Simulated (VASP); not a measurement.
# WS2 in VASP: further runs, part 2 of 2

VASP 6.6.1. Earlier steps stand in the parts before.

## (4) Single point, PBE (strain -2.0%)

INCAR reads:

```
PREC = Accurate ; ENCUT = 400
EDIFF = 1E-6 ; ISMEAR = -1
SIGMA = 0.02 ; LREAL = False
LASPH = True ; NELM = 120
ALGO = Normal ; ISIF = 2
LWAVE = False ; LCHARG = False
LDIPOL = True ; IDIPOL = 3
DIPOL = 0.5 0.5 0.292 ; GGA = PE
NBANDS = 20 ; GGA_COMPAT = False
NELMDL = -8
```

KPOINTS reads:

```
Automatic mesh
0
Gamma
  12 12 1
```

POSCAR reads:

```
WS2
1.0
    3.1167048096      0.0000000000      0.0000000000
   -1.5583524048      2.6991455412      0.0000000000
    0.0000000000      0.0000000000     30.8325707176
W S
1 2
Direct
    0.3333333333      0.6666666667      0.2918991116
    0.6666666667      0.3333333333      0.3431909573
    0.6666666667      0.3333333333      0.2406072659
```

Potentials or basis: VASP PAW PBE potentials, release 64 (W_sv, S).

Launch:

```sh
$ cat potpaw_PBE.64/W_sv/POTCAR potpaw_PBE.64/S/POTCAR > POTCAR
$ mpirun -np 1 vasp_std > vasp.out
```

OUTCAR:

```text
PREC = Accurate
   ENCUT = 400
   EDIFF = 1E-6
   ISMEAR = -1
   LREAL = False
   LASPH = True
   NELM = 120
   ISIF = 2
   GGA = PE
   NELMDL = -8

 ion  position               nearest neighbor table
   1  0.333  0.667  0.292-   2 2.40   3 2.40   2 2.40   3 2.40   2 2.40   3 2.40
   2  0.667  0.333  0.343-   1 2.40   1 2.40   1 2.40
   3  0.667  0.333  0.241-   1 2.40   1 2.40   1 2.40

  LATTYP: Found a hexagonal cell.
 ALAT       =     3.1167048096
 C/A-ratio  =     9.8926823685

  Lattice vectors:

 A1 = (   3.1167048096,   0.0000000000,   0.0000000000)
 A2 = (  -1.5583524048,   2.6991455412,   0.0000000000)
 A3 = (   0.0000000000,   0.0000000000,  30.8325707176)

Analysis of symmetry for initial positions (statically):
=====================================================================
 Subroutine PRICEL returns:
 Original cell was already a primitive cell.

 Routine SETGRP: Setting up the symmetry group for a
 hexagonal supercell.

 Subroutine GETGRP returns: Found 12 space group operations
 (whereof  6 operations were pure point group operations)
 out of a pool of 24 trial point group operations.

The static configuration has the point symmetry C_3v.
 The point group associated with its full space group is D_3h.

Analysis of symmetry for dynamics (positions and initial velocities):
=====================================================================
 Subroutine PRICEL returns:
 Original cell was already a primitive cell.

 Routine SETGRP: Setting up the symmetry group for a
 hexagonal supercell.

 Subroutine GETGRP returns: Found 12 space group operations
 (whereof  6 operations were pure point group operations)
 out of a pool of 24 trial point group operations.

The dynamic configuration has the point symmetry C_3v.
 The point group associated with its full space group is D_3h.

 Subroutine INISYM returns: Found 12 space group operations
 (whereof  6 operations are pure point group operations),
 and found     1 'primitive' translations

----------------------------------------------------------------------------------------

                                     Primitive cell

  volume of cell :     259.3771

  direct lattice vectors                    reciprocal lattice vectors
     3.116704810  0.000000000  0.000000000     0.320851688  0.185243809  0.000000000
    -1.558352405  2.699145541  0.000000000     0.000000000  0.370487617  0.000000000
     0.000000000  0.000000000 30.832570718     0.000000000  0.000000000  0.032433235

  length of vectors
     3.116704810  3.116704810 30.832570718     0.370487617  0.370487617  0.032433235

  position of ions in fractional coordinates (direct lattice)
     0.333333333  0.666666667  0.291899112
     0.666666667  0.333333333  0.343190957
     0.666666667  0.333333333  0.240607266

  ion indices of the primitive-cell ions
   primitive index   ion index
                 1           1
                 2           2
                 3           3

----------------------------------------------------------------------------------------

 KPOINTS: Automatic mesh

Automatic generation of k-mesh.
[... 23 lines left out ...]
  0.000000  0.000000  0.000000      1.000000
  0.083333  0.000000  0.000000      6.000000
  0.166667  0.000000  0.000000      6.000000
  0.250000  0.000000  0.000000      6.000000
  0.333333  0.000000  0.000000      6.000000
  0.416667  0.000000  0.000000      6.000000
[... 11 lines left out ...]
  0.333333  0.250000  0.000000     12.000000
  0.333333  0.333333  0.000000      2.000000
   k-points           NKPTS =     19   k-points in BZ     NKDIM =     19   number of bands    NBANDS=     20
   number of dos      NEDOS =    301   number of ions     NIONS =      3
   total plane-waves  NPLWV =  84000
   dimension x,y,z NGX =    20 NGY =   20 NGZ =  210
   dimension x,y,z NGXF=    40 NGYF=   40 NGZF=  420
   ions per type =               1   2
   NGX,Y,Z   is equivalent  to a cutoff of  10.67, 10.67, 11.32 a.u.
   NGXF,Y,Z  is equivalent  to a cutoff of  21.34, 21.34, 22.65 a.u.
 SYSTEM =  unknown system
   PREC   = accura    normal or accurate (medium, high low for compatibility)
   ISTART =      0    job   : 0-new  1-cont  2-samecut
   ICHARG =      2    charge: 1-file 2-atom 10-const
   ISPIN  =      1    spin polarized calculation?
   LNONCOLLINEAR =      F non collinear calculations
   LSORBIT =      F    spin-orbit coupling
   LASPH  =      T    aspherical Exc in radial PAW
   ENCUT  =  400.0 eV  29.40 Ry    5.42 a.u.   5.08  5.08 50.28*2*pi/ulx,y,z
   NELM   =    120;   NELMIN=  2; NELMDL= -8     # of ELM steps
   EDIFF  = 0.1E-05   stopping-criterion for ELM
   LREAL  =      F    real-space projection
   EDIFFG = 0.1E-04   stopping-criterion for IOM
   NSW    =      0    number of steps for IOM
   IBRION =     -1    ionic relax: 0-MD 1-quasi-New 2-CG
   NFREE  =      0    steps in history (QN), initial steepest desc. (CG)
   ISIF   =      2    stress and relaxation
   ISYM   =      2    0-nonsym 1-usesym 2-fastsym
   POTIM  = 0.5000    time-step for ionic-motion
   TEBEG  =    0.0;   TEEND  =   0.0 temperature during run
   PSTRESS=    0.0 pullay stress
   NELECT =      26.0000    total number of electrons
   NUPDOWN=      -1.0000    fix difference up-down
   EMIN   =  10.00;   EMAX   =-10.00  energy-range for DOS
   EFERMI =   0.00;   METHOD = LEGACY
   ISMEAR =    -1;   SIGMA  =   0.02  broadening in eV -4-tet -1-fermi 0-gaus
   EFERMI_NEDOS =   21; number of points for ismear=-14 and -15
   IALGO  =     38    algorithm
   IMIX   =      4    mixing-type and parameters
     AMIX     =   0.40;   BMIX     =  1.00
     AMIX_MAG =   1.60;   BMIX_MAG =  1.00
  volume/ion in A,a.u.               =      86.46       583.45
  Fermi-wavevector in a.u.,A,eV,Ry     =   0.760482  1.437102  7.868688  0.578332
  Thomas-Fermi vector in A             =   1.859509
   LORBIT       =      0    0 simple, 1 ext, 2 COOP (PROOUT), +10 PAW based schemes
   GGA     = PE    functional components
   LHFCALC =     F    Hartree Fock is set to
   AEXX    =    0.0000 exact exchange contribution
   IVDW    =     0    specifies the selected vdW correction
   LEPSILON=     F    determine dielectric tensor
   LRPA    =     F    only Hartree local field effects (RPA)
 non-spin polarized calculation
  energy-cutoff  :      400.00
  volume of cell :      259.38
 maximum number of plane-waves:      4747
   NGX = 11   NGY = 11   NGZ =101

 dipolmoment           0.000000      0.000000     -0.000002 electrons x Angstroem

 number of electron      25.9999997 magnetization

 dipolmoment           0.000000      0.000000      0.000003 electrons x Angstroem

 Free energy of the ion-electron system (eV)
  ---------------------------------------------------
  ext. energy  EPLUGINS =         0.00000000
  ---------------------------------------------------
  free energy    TOTEN  =       -23.61763588 eV

  energy without entropy =      -23.61763588  energy(sigma->0) =      -23.61763588

 E-fermi :  -2.6221     XC(G=0):  -2.5792

 val. band max:       -3.0547534400   @ k =   0.3333   0.3333   0.0000
 cond. band min:      -1.0996898599   @ k =   0.1667   0.1667   0.0000
 fundamental gap:      1.9550635800
 Fermi energy:        -2.6220887732

 k-point     1 :       0.0000    0.0000    0.0000
  band No.  band energies     occupation
      1     -76.9994      2.00000
      2     -41.2886      2.00000
      3     -41.0656      2.00000
      4     -41.0656      2.00000
      5     -18.0476      2.00000
      6     -16.3998      2.00000
[... 426 lines left out ...]
     19       4.2437      0.00000
     20       6.3093      0.00000

------------------------ aborting loop because EDIFF is reached ----------------------------------------

 vacuum level on the upper side and lower side of the slab       (xc-potential included)        -0.008        -0.007

  FORCE on cell =-STRESS in cart. coord.  units (eV):
  Direction    XX          YY          ZZ          XY          YZ          ZX
  --------------------------------------------------------------------------------------
  -------------------------------------------------------------------------------------
  Total        2.6079187      2.6079187      0.9705441      0.0000000      0.0000000      0.0000000
  in kB       16.1091610     16.1091610      5.9950686      0.0000000      0.0000000      0.0000000
  external PRESSURE =      12.7377969 kB  Pullay stress =       0.0000000 kB

 VOLUME and BASIS-vectors are now :
 -----------------------------------------------------------------------------
  energy-cutoff  :      400.00
  volume of cell :      259.38
      direct lattice vectors                 reciprocal lattice vectors
     3.116704810  0.000000000  0.000000000     0.320851688  0.185243809  0.000000000
    -1.558352405  2.699145541  0.000000000     0.000000000  0.370487617  0.000000000
     0.000000000  0.000000000 30.832570718     0.000000000  0.000000000  0.032433235

 POSITION                                       TOTAL-FORCE (eV/Angst)
 -----------------------------------------------------------------------------------
     -0.00000      1.79943      9.00000        -0.000000      0.000000      0.000000
      1.55835      0.89972     10.58146        -0.000000     -0.000000      0.315489
      1.55835      0.89972      7.41854         0.000000     -0.000000     -0.315489
 -----------------------------------------------------------------------------------
    total drift:                                0.000000     -0.000000      0.000029

  FREE ENERGIE OF THE ION-ELECTRON SYSTEM (eV)
  ---------------------------------------------------
  free  energy   TOTEN  =       -23.6176358762 eV

  energy  without entropy=      -23.6176358762  energy(sigma->0) =      -23.61763588

 vacuum level on the upper side and lower side of the slab         2.546         2.547
```

OSZICAR:

```text
N       E                     dE             d eps       ncg     rms          rms(c)
DAV:   1     0.166591119035E+03    0.16659E+03   -0.11886E+04   936   0.810E+02
DAV:   2    -0.918737882989E+01   -0.17578E+03   -0.16994E+03  1040   0.209E+02
DAV:   3    -0.246784225019E+02   -0.15491E+02   -0.15424E+02  1072   0.635E+01
[... 19 lines left out ...]
DAV:  23    -0.236176282730E+02   -0.48088E-05   -0.14055E-07   704   0.166E-03    0.191E-03
DAV:  24    -0.236176329845E+02   -0.47114E-05   -0.17587E-07   688   0.161E-03    0.307E-03
DAV:  25    -0.236176341892E+02   -0.12048E-05   -0.31965E-08   620   0.913E-04    0.204E-03
DAV:  26    -0.236176352394E+02   -0.10502E-05   -0.25667E-08   568   0.697E-04    0.428E-04
DAV:  27    -0.236176358762E+02   -0.63679E-06   -0.10806E-08   592   0.367E-04
   1 F= -.23617636E+02 E0= -.23617636E+02  d E =-.506165E-11
```

Run time: 1.7 min. Hardware: 1 thread of Intel Xeon 8481C, shared host; peak memory 0.29 GiB.

Results:

```yaml
Free_energy: -23.6176 eV
Largest_force: 0.315 eV/Å
Band_gap_on_the_k_mesh: 1.96 eV (least direct gap 2.10 eV)
```

Forces in eV/Å, atoms in the order of the input:
```
W    0.000  0.000  0.000
S    0.000  0.000  0.315
S    0.000  0.000 -0.315
```

Caveat: the cell differs from its parent crystal (strain -2.0%); spin-orbit coupling is left out, which moves the levels of the heavy elements.

## (5) The runs side by side

| level | spin | cell | cutoff (eV) | smearing | gap on the mesh (eV) | largest force (eV/Å) |
| --- | --- | --- | --- | --- | --- | --- |
| r2SCAN | non-collinear, zero start, SOC | a = 3.244, b = 3.244, c = 30.833 Å, angles 90.0, 90.0, 120.0°, 3 atoms, strain +2.0% | 520 | gaussian 0.01 eV | - | 0.04 |
| PBE | off | a = 3.276, b = 3.276, c = 30.833 Å, angles 90.0, 90.0, 120.0°, 3 atoms, strain +3.0% | 400 | fermi-dirac 0.02 eV | 1.10 | 0.25 |
| PBE | off | a = 3.117, b = 3.117, c = 30.833 Å, angles 90.0, 90.0, 120.0°, 3 atoms, strain -2.0% | 400 | fermi-dirac 0.02 eV | 1.96 | 0.32 |

Alike in all rows: task single point; potentials or basis VASP PAW PBE potentials, release 64 (W_sv, S); k mesh 12 × 12 × 1.

Caveats: spin-orbit coupling is left out, which moves the levels of the heavy elements (at least some runs); the PAW data sets were made with another functional, which shifts forces and pressure a little (at least some runs).

Total energies depend on the potentials used, so only differences within one code and one set of settings carry meaning.
